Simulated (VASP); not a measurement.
## MnSi: relaxation of the atoms with PBE

The system is MnSi.

```
Mn Si
1.0
     4.55652    0.00000    0.00000
     0.00000    4.55652    0.00000
     0.00000    0.00000    4.55652
Mn Si
4 4
Direct
  0.13654 0.13654 0.13654
  0.36346 0.86346 0.63654
  0.63654 0.36346 0.86346
  0.86346 0.63654 0.36346
  0.84542 0.84542 0.84542
  0.65458 0.15458 0.34542
  0.34542 0.65458 0.15458
  0.15458 0.34542 0.65458
```

| Quantity | Value |
| --- | --- |
| Program | VASP 6.6.1 |
| Task | relaxation of the atoms |
| Functional | PBE |
| Potentials or basis | VASP PAW PBE potentials, release 64 (Mn_pv, Si) |
| Cutoff | 520 eV |
| k mesh | 8 × 8 × 8 |
| Occupations | gaussian, width 0.05 eV |
| Spin | no spin polarisation |
| Dipole correction | no |
| Further INCAR settings | ALGO = Fast; EDIFF = 1e-06; IBRION = 2; EDIFFG = -0.01; NSW = 60 |

```json
{
  "Energy gained by relaxing": "0.1 meV/atom",
  "Ionic steps": "3",
  "Pressure after relaxing": "-7.9 GPa",
  "Largest force after relaxing": "0.007 eV/Å",
  "Band gap on the k mesh": "zero (bands 34 and 35 overlap by 0.46 eV)"
}
```

Forces on the atoms (eV/Å):
```
Mn   0.002  0.002  0.002
Mn  -0.002 -0.002  0.002
Mn   0.002 -0.002 -0.002
Mn  -0.002  0.002 -0.002
Si  -0.004 -0.004 -0.004
Si   0.004  0.004 -0.004
Si  -0.004  0.004  0.004
Si   0.004 -0.004  0.004
```

The path:
| step | energy change (eV) | largest force (eV/Å) | pressure (GPa) |
| --- | --- | --- | --- |
| 1 | 0.0000 | 0.0601 | -7.98 |
| 2 | -0.0005 | 0.0204 | -7.92 |
| 3 | -0.0006 | 0.0072 | -7.88 |

Final structure:
```yaml
crystal:
  lattice:
    - [4.55652, 0.00000, 0.00000]
    - [0.00000, 4.55652, 0.00000]
    - [0.00000, 0.00000, 4.55652]
  atoms:
    - { symbol: Mn, position: [0.13596, 0.13596, 0.13596] }
    - { symbol: Mn, position: [0.36404, 0.86404, 0.63596] }
    - { symbol: Mn, position: [0.63596, 0.36404, 0.86404] }
    - { symbol: Mn, position: [0.86404, 0.63596, 0.36404] }
    - { symbol: Si, position: [0.84526, 0.84526, 0.84526] }
    - { symbol: Si, position: [0.65474, 0.15474, 0.34526] }
    - { symbol: Si, position: [0.34526, 0.65474, 0.15474] }
    - { symbol: Si, position: [0.15474, 0.34526, 0.65474] }
```

Levels at points of the mesh, in eV from the Fermi level:
```
           k point  band 31  band 32  band 33  band 34  band 35  band 36  band 37  band 38
(0.00, 0.00, 0.00)    -1.54     0.19     0.19     0.19     0.35     0.35     1.20     1.20
(0.50, 0.00, 0.00)    -0.74    -0.74     0.03     0.03     0.42     0.42     0.72     0.72
(0.50, 0.50, 0.00)    -0.79    -0.79    -0.56    -0.56     0.04     0.04     1.14     1.14
(0.50, 0.50, 0.50)    -0.38    -0.38    -0.14    -0.14    -0.14    -0.14     0.98     0.98
```

Run time: 8.7 min on 1 thread of Oxide Virtual Turin-like Processor, with other jobs on the host, peak memory 0.25 GiB.

Caveat: the run has no spin polarisation. Spin polarisation is off, so any magnetic state and its effect on volume and gap are missing.
